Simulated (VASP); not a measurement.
# K (C2/m) in VASP: single point with PBEsol

Aim: the single point of K with PBEsol.

All numbers are computed with VASP 6.6.1; they aren't measurements. Logs are shortened: lines on timing, memory, paths and dates and some standing lists are left out, and cuts for length are marked.

## Step 1: The cell of the first run

Symmetry: C2/m, No. 12, monoclinic system. The conventional cell has a = 8.063 Å, b = 4.983 Å, c = 7.717 Å, α = 90.00°, β = 90.91°, γ = 90.00°.

## Step 2: Single point, PBEsol (strained)

Input file INCAR:

```
SYSTEM = K
PREC = Accurate
ENCUT = 520
EDIFF = 1E-7
ISMEAR = 0
SIGMA = 0.1
LREAL = .False.
LASPH = .True.
NELM = 60
ALGO = Fast
ISIF = 2
LWAVE = .False.
LCHARG = .False.
GGA = PS
NBANDS = 16
```

Input file KPOINTS:

```
regular mesh
0
Gamma
  10 10 6
  0 0 0
```

Input file POSCAR:

```
K
1.0
    2.4914024847     -4.0316223887      0.0318951703
    2.4914024847      4.0316223887     -0.0318951703
    0.0000000000     -0.0615569683      7.7164159563
K
2
Direct
    0.8224526861      0.1775473139      0.2466662567
    0.1775473139      0.8224526861      0.7533337433
```

Potentials or basis: VASP PAW PBE potentials, release 64 (K_sv).

On the command line:

```console
$ cat potpaw_PBE.64/K_sv/POTCAR > POTCAR
$ mpirun -np 1 vasp_std > vasp.out
```

OUTCAR:

```text
SYSTEM = K
   PREC = Accurate
   ENCUT = 520
   EDIFF = 1E-7
   ISMEAR = 0
   LREAL = .False.
   LASPH = .True.
   NELM = 60
   ISIF = 2
   GGA = PS

 ion  position               nearest neighbor table
   1  0.822  0.178  0.247-
   2  0.178  0.822  0.753-

  LATTYP: Found a base centered monoclinic cell.
 ALAT       =     8.0634971041
 B/A-ratio  =     0.6179458993
 C/A-ratio  =     0.9569869481
 COS(beta)  =    -0.0158876508

  Lattice vectors:

 A1 = (   2.4914024847,   4.0316223887,  -0.0318951703)
 A2 = (  -2.4914024847,   4.0316223887,  -0.0318951703)
 A3 = (   0.0000000000,  -0.0615569683,   7.7164159563)

Analysis of symmetry for initial positions (statically):
=====================================================================
 Subroutine PRICEL returns:
 Original cell was already a primitive cell.

 Routine SETGRP: Setting up the symmetry group for a
 base centered monoclinic supercell.

 Subroutine GETGRP returns: Found  4 space group operations
 (whereof  4 operations were pure point group operations)
 out of a pool of  4 trial point group operations.

The static configuration has the point symmetry C_2h.

Analysis of symmetry for dynamics (positions and initial velocities):
=====================================================================
 Subroutine PRICEL returns:
 Original cell was already a primitive cell.

 Routine SETGRP: Setting up the symmetry group for a
 base centered monoclinic supercell.

 Subroutine GETGRP returns: Found  4 space group operations
 (whereof  4 operations were pure point group operations)
 out of a pool of  4 trial point group operations.

The dynamic configuration has the point symmetry C_2h.

 Subroutine INISYM returns: Found  4 space group operations
 (whereof  4 operations are pure point group operations),
 and found     1 'primitive' translations

----------------------------------------------------------------------------------------

                                     Primitive cell

  volume of cell :     155.0037

  direct lattice vectors                    reciprocal lattice vectors
     2.491402485 -4.031622389  0.031895170     0.200690175 -0.124027379 -0.000989417
     2.491402485  4.031622389 -0.031895170     0.200690175  0.124027379  0.000989417
     0.000000000 -0.061556968  7.716415956     0.000000000  0.001025314  0.129602023

  length of vectors
     4.739417974  4.739417974  7.716661485     0.235924386  0.235924386  0.129606078

  position of ions in fractional coordinates (direct lattice)
     0.822452686  0.177547314  0.246666257
     0.177547314  0.822452686  0.753333743

  ion indices of the primitive-cell ions
   primitive index   ion index
                 1           1
                 2           2

----------------------------------------------------------------------------------------

 KPOINTS: regular mesh

Automatic generation of k-mesh.
 Grid dimensions read from file:
 generate k-points for:   10   10    6

 Generating k-lattice:

  Cartesian coordinates                     Fractional coordinates (reciprocal lattice)
     0.020069017 -0.012402738 -0.000098942     0.100000000 -0.000000000  0.000000000
     0.020069017  0.012402738  0.000098942    -0.000000000  0.100000000  0.000000000
     0.000000000  0.000170886  0.021600337     0.000000000  0.000000000  0.166666667

  Length of vectors
     0.023592439  0.023592439  0.021601013

  Shift w.r.t. Gamma in fractional coordinates (k-lattice)
     0.000000000  0.000000000  0.000000000

 Subroutine IBZKPT returns following result:
 ===========================================

 Found    172 irreducible k-points:

 Following reciprocal coordinates:
            Coordinates               Weight
  0.000000  0.000000  0.000000      1.000000
  0.100000 -0.000000  0.000000      4.000000
  0.200000 -0.000000  0.000000      4.000000
  0.300000 -0.000000 -0.000000      4.000000
  0.400000  0.000000 -0.000000      4.000000
  0.500000 -0.000000 -0.000000      2.000000
[... 16 lines left out ...]
  0.300000  0.300000  0.000000      2.000000
  0.400000  0.300000 -0.000000      4.000000
 [... further k-points ...]
   k-points           NKPTS =    172   k-points in BZ     NKDIM =    172   number of bands    NBANDS=     16
   number of dos      NEDOS =    301   number of ions     NIONS =      2
   total plane-waves  NPLWV =  77760
   dimension x,y,z NGX =    36 NGY =   36 NGZ =   60
   dimension x,y,z NGXF=    72 NGYF=   72 NGZF=  120
   ions per type =               2
   NGX,Y,Z   is equivalent  to a cutoff of  12.63, 12.63, 12.93 a.u.
   NGXF,Y,Z  is equivalent  to a cutoff of  25.26, 25.26, 25.85 a.u.
 SYSTEM =  K
   PREC   = accura    normal or accurate (medium, high low for compatibility)
   ISTART =      0    job   : 0-new  1-cont  2-samecut
   ICHARG =      2    charge: 1-file 2-atom 10-const
   ISPIN  =      1    spin polarized calculation?
   LNONCOLLINEAR =      F non collinear calculations
   LSORBIT =      F    spin-orbit coupling
   LASPH  =      T    aspherical Exc in radial PAW
   ENCUT  =  520.0 eV  38.22 Ry    6.18 a.u.   8.81  8.81 14.35*2*pi/ulx,y,z
   NELM   =     60;   NELMIN=  2; NELMDL= -5     # of ELM steps
   EDIFF  = 0.1E-06   stopping-criterion for ELM
   LREAL  =      F    real-space projection
   EDIFFG = 0.1E-05   stopping-criterion for IOM
   NSW    =      0    number of steps for IOM
   IBRION =     -1    ionic relax: 0-MD 1-quasi-New 2-CG
   NFREE  =      0    steps in history (QN), initial steepest desc. (CG)
   ISIF   =      2    stress and relaxation
   ISYM   =      2    0-nonsym 1-usesym 2-fastsym
   POTIM  = 0.5000    time-step for ionic-motion
   TEBEG  =    0.0;   TEEND  =   0.0 temperature during run
   PSTRESS=    0.0 pullay stress
   NELECT =      18.0000    total number of electrons
   NUPDOWN=      -1.0000    fix difference up-down
   EMIN   =  10.00;   EMAX   =-10.00  energy-range for DOS
   EFERMI =   0.00;   METHOD = LEGACY
   ISMEAR =     0;   SIGMA  =   0.10  broadening in eV -4-tet -1-fermi 0-gaus
   EFERMI_NEDOS =   21; number of points for ismear=-14 and -15
   IALGO  =     68    algorithm
   IMIX   =      4    mixing-type and parameters
     AMIX     =   0.40;   BMIX     =  1.00
     AMIX_MAG =   1.60;   BMIX_MAG =  1.00
  volume/ion in A,a.u.               =      77.50       523.01
  Fermi-wavevector in a.u.,A,eV,Ry     =   0.798702  1.509329  8.679505  0.637926
  Thomas-Fermi vector in A             =   1.905664
   LORBIT       =      0    0 simple, 1 ext, 2 COOP (PROOUT), +10 PAW based schemes
   GGA     = PS    functional components
   LHFCALC =     F    Hartree Fock is set to
   AEXX    =    0.0000 exact exchange contribution
   IVDW    =     0    specifies the selected vdW correction
   LEPSILON=     F    determine dielectric tensor
   LRPA    =     F    only Hartree local field effects (RPA)
 non-spin polarized calculation
 RMM-DIIS sequential band-by-band and
 Gauss-broadening in eV      SIGMA  =   0.10
  energy-cutoff  :      520.00
  volume of cell :      155.00
 maximum number of plane-waves:      4194
   NGX = 17   NGY = 17   NGZ = 29

 number of electron      18.0000000 magnetization

 Free energy of the ion-electron system (eV)
  ---------------------------------------------------
  ext. energy  EPLUGINS =         0.00000000
  ---------------------------------------------------
  free energy    TOTEN  =        -2.25870229 eV

  energy without entropy =       -2.25120553  energy(sigma->0) =       -2.25495391

 E-fermi :  -0.2797     XC(G=0):  -5.5671

 val. band max:       -0.2798188952   @ k =   0.4000   0.1000   0.3333
 cond. band min:      -0.2794557149   @ k =   0.4000   0.5000   0.1667
 fundamental gap:      0.0003631804
 Fermi energy:        -0.2797446885

 k-point     1 :       0.0000    0.0000    0.0000
  band No.  band energies     occupation
      1     -32.2997      2.00000
      2     -32.2965      2.00000
      3     -15.8713      2.00000
      4     -15.8244      2.00000
      5     -15.8201      2.00000
      6     -15.8136      2.00000
[... 8 lines left out ...]
     15       4.0105      0.00000
     16       4.3147      0.00000

 k-point     2 :       0.1000   -0.0000    0.0000
  band No.  band energies     occupation
      1     -32.2995      2.00000
      2     -32.2964      2.00000
      3     -15.8695      2.00000
      4     -15.8272      2.00000
      5     -15.8220      2.00000
      6     -15.8174      2.00000
[... 8 lines left out ...]
     15       4.1574      0.00000
     16       4.3164      0.00000

 k-point     3 :       0.2000   -0.0000    0.0000
  band No.  band energies     occupation
      1     -32.2989      2.00000
      2     -32.2962      2.00000
      3     -15.8645      2.00000
      4     -15.8361      2.00000
      5     -15.8276      2.00000
      6     -15.8248      2.00000
[... 8 lines left out ...]
     15       4.0253      0.00000
     16       4.2214      0.00000

 k-point     4 :       0.3000   -0.0000   -0.0000
  band No.  band energies     occupation
      1     -32.2981      2.00000
      2     -32.2960      2.00000
      3     -15.8575      2.00000
      4     -15.8479      2.00000
      5     -15.8398      2.00000
      6     -15.8278      2.00000
[... 8 lines left out ...]
     15       3.9893      0.00000
     16       4.2323      0.00000
[... 324 lines left out ...]
 k-point    22 :      -0.2000    0.2000    0.0000
  band No.  band energies     occupation
      1     -32.2987      2.00000
      2     -32.2960      2.00000
      3     -15.8644      2.00000
      4     -15.8361      2.00000
      5     -15.8299      2.00000
      6     -15.8285      2.00000
[... 8 lines left out ...]
     15       3.9010      0.00000
     16       3.9223      0.00000

 k-point    23 :       0.3000    0.3000    0.0000
  band No.  band energies     occupation
      1     -32.2963      2.00000
      2     -32.2960      2.00000
      3     -15.8531      2.00000
      4     -15.8453      2.00000
      5     -15.8451      2.00000
      6     -15.8382      2.00000
[... 8 lines left out ...]
     15       2.6420      0.00000
     16       3.4688      0.00000

 k-point    24 :       0.4000    0.3000   -0.0000
  band No.  band energies     occupation
      1     -32.2963      2.00000
      2     -32.2958      2.00000
      3     -15.8576      2.00000
      4     -15.8502      2.00000
      5     -15.8435      2.00000
      6     -15.8400      2.00000
[... 8 lines left out ...]
     15       2.6638      0.00000
     16       3.5304      0.00000

 [... further k-points ...]

------------------------ aborting loop because EDIFF is reached ----------------------------------------

  FORCE on cell =-STRESS in cart. coord.  units (eV):
  Direction    XX          YY          ZZ          XY          YZ          ZX
  --------------------------------------------------------------------------------------
  -------------------------------------------------------------------------------------
  Total       -0.3521038     -0.2087477     -0.2364600      0.0000000      0.0175901      0.0000000
  in kB       -3.6394798     -2.1576963     -2.4441418      0.0000000      0.1818185      0.0000000
  external PRESSURE =      -2.7471059 kB  Pullay stress =       0.0000000 kB

 VOLUME and BASIS-vectors are now :
 -----------------------------------------------------------------------------
  energy-cutoff  :      520.00
  volume of cell :      155.00
      direct lattice vectors                 reciprocal lattice vectors
     2.491402485 -4.031622389  0.031895170     0.200690175 -0.124027379 -0.000989417
     2.491402485  4.031622389 -0.031895170     0.200690175  0.124027379  0.000989417
     0.000000000 -0.061556968  7.716415956     0.000000000  0.001025314  0.129602023

 POSITION                                       TOTAL-FORCE (eV/Angst)
 -----------------------------------------------------------------------------------
      2.49140     -2.61520      1.92395         0.000000      0.005636      0.018668
      2.49140      2.55364      5.79247         0.000000     -0.005636     -0.018668
 -----------------------------------------------------------------------------------
    total drift:                                0.000000     -0.000000      0.000000

  FREE ENERGIE OF THE ION-ELECTRON SYSTEM (eV)
  ---------------------------------------------------
  free  energy   TOTEN  =        -2.2587022911 eV

  energy  without entropy=       -2.2512055344  energy(sigma->0) =       -2.25495391
```

Wall time 2.9 min (1 thread of Intel Xeon 6975P-C (Granite Rapids), shared host); peak memory 0.49 GiB.

Results:

```
Free energy            : -2.2587 eV
Pressure               : -0.3 GPa
Largest force          : 0.020 eV/Å
Band gap on the k mesh : zero (bands 9 and 10 overlap by 2.30 eV)
```

Forces in eV/Å, atoms in the order of the input:
```
K    0.000  0.006  0.019
K    0.000 -0.006 -0.019
```

Stress tensor (GPa, compression positive):
```
-0.36  0.00  0.00
 0.00 -0.22  0.02
 0.00  0.02 -0.24
```

Caveat: the cell differs from its parent crystal (strained); the PAW data sets were made with another functional, which shifts forces and pressure a little.
